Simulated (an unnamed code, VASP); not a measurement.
## One calculation of Si5Mo, two programs

```
Si Mo
1.0
     8.20340    0.00000    0.00000
    -4.10170    7.10436    0.00000
     0.00000    0.00000    2.39744
Si Mo
5 1
Cartesian
  4.1017 0.0000 0.0000
  -2.0509 3.5522 0.0000
  2.0509 3.5522 0.0000
  0.0000 4.7362 0.0000
  4.1017 2.3681 0.0000
  0.0000 0.0000 1.1987
```

Alike in both runs: task single point; functional PBE; k mesh 3 × 3 × 8; occupations gaussian, width 0.1 eV; collinear spin.

|  | VASP | unnamed code |
| --- | --- | --- |
| version | VASP 6.6.1 | unnamed code |
| potentials or method | VASP PAW PBE potentials, release 64 (Si, Mo_sv) | scalar-relativistic, plane waves, PAW |
| plane-wave cutoff (eV) | 520 | 420 |
| valence electrons in the cell | 34 | 34 |

|  | VASP | unnamed code | unnamed code less VASP |
| --- | --- | --- | --- |
| gap on the k mesh at the Fermi level (eV) | none | none | - |
| pressure (GPa) | 0.2 | 1.9 | +1.63 |
| traceless stress, the component that is largest in VASP (GPa) | 0.07 | 2.70 | +2.632 |
| net moment per atom (μB) | 0.01 | 0.37 | +0.364 |
| size of the moment on the site where the two differ most (μB) | 0.03 | 1.34 | +1.306 |

The net moments are unlike, so the other rows may belong to different states. Site moments also hang on the region over which each program counts them. A gap of «none» marks a metal or a gap that the smearing closes.

Run times:

|  | VASP | unnamed code |
| --- | --- | --- |
| wall time | not given | 17 s |
| run on | 1 core | 1 thread |
| processor | Intel Xeon 8259CL | Intel Xeon at 2.7 GHz |
| launch command | `mpirun -np 1 vasp_std > vasp.out` | `dft run input.yaml --threads 1 --pin off --max-ram 2560MiB --backend cpu --events-out ev --progress --plain --runs-dir out` |

Each run was timed once on a host shared with other jobs, which can slow it. A time includes anything else that the run computed. The unnamed code was a development build. These times show the scale of the cost.
